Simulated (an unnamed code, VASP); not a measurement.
**Ti4B: VASP beside the unnamed code**

File INCAR:

```
SYSTEM = Ti4B
PREC = Accurate
ENCUT = 600
EDIFF = 1E-7
ISMEAR = 0
SIGMA = 0.1
LREAL = .False.
LASPH = .True.
NELM = 60
ALGO = Normal
ISIF = 3
LWAVE = .False.
LCHARG = .False.
GGA = PE
IBRION = 2
NSW = 90
EDIFFG = -0.04
```

KPOINTS

```
regular mesh
0
Gamma
  4 4 4
  0 0 0
```

File POSCAR:

```
Ti4B
1.0
    4.1352203200      0.0000000000      0.0000000000
    0.0000000000      4.1352203200      0.0000000000
    0.0000000000      0.0000000000      4.1352203200
Ti B
4 1
Direct
    0.2500000000      0.2500000000      0.2500000000
    0.7500000000      0.7500000000      0.2500000000
    0.2500000000      0.7500000000      0.7500000000
    0.7500000000      0.2500000000      0.7500000000
    0.0000000000      0.0000000000      0.0000000000
```

Input for the unnamed code:

```yaml
crystal:
  lattice:
    - [4.13522032, 0.0, 0.0]
    - [0.0, 4.13522032, 0.0]
    - [0.0, 0.0, 4.13522032]
  atoms:
    - { symbol: Ti, position: [0.25, 0.25, 0.25] }
    - { symbol: Ti, position: [0.75, 0.75, 0.25] }
    - { symbol: Ti, position: [0.25, 0.75, 0.75] }
    - { symbol: Ti, position: [0.75, 0.25, 0.75] }
    - { symbol: B, position: [0.0, 0.0, 0.0] }
basis:
  ecutwfc: 420
kpoints:
  mp_grid: { grid: [4, 4, 4] }
hamiltonian:
  xc: pbe
scf:
  occupations: { method: gaussian, width: 0.1 }
  lower_state_search: "off"
output:
  forces: true
  stress: true
  eigenvalues: true
relax:
  adjacent_minimum: "off"
  f_tol: 0.04
  max_steps: 70
  cell: { stress_tol: 0.4 }
```

Change from the starting cell: species swapped into the SnI4 type (P-43m, No. 215).

Alike in both runs: task relaxation of cell and atoms; functional PBE; k mesh 4 × 4 × 4; occupations gaussian, width 0.1 eV; no spin polarisation.

|  | VASP | unnamed code |
| --- | --- | --- |
| version | VASP 6.6.1 | unnamed code |
| potentials or method | VASP PAW PBE potentials, release 64 (Ti_sv, B), cutoff 600 eV | scalar-relativistic, plane waves, PAW |
| valence electrons in the cell | 51 | 51 |

The unnamed code gave:

| Property | Result |
| --- | --- |
| gap on the k mesh at the Fermi level, each at its own relaxed structure (eV) | none |
| relaxed volume (Å³/atom) | 16.90 |
| relaxed length of the cell vector where the two differ most in proportion (Å) | 4.388 |

**Question.** What did VASP give for the same quantities?

**Answer.** gap on the k mesh at the Fermi level, each at its own relaxed structure (eV): none; relaxed volume (Å³/atom): 16.94; relaxed length of the cell vector where the two differ most in proportion (Å): 4.392.

A gap of «none» marks a metal or a gap that the smearing closes.

The k mesh is coarse, so the values compare programs but aren't converged. Noted on VASP's run: the volume moved by over 15 %.

Run times:

- unnamed code: 24 s of wall time on 1 thread of an Intel Xeon at 2.7 GHz, started by `dft run input.yaml --threads 1 --pin off --max-ram 2560MiB --backend cpu --events-out ev --progress --plain --runs-dir out`.

Each time is that of a single run on a host shared with other jobs, which can slow it. The unnamed code's time covers its whole relaxation, of 7 steps. The unnamed code was a development build. These times show the scale of the cost.
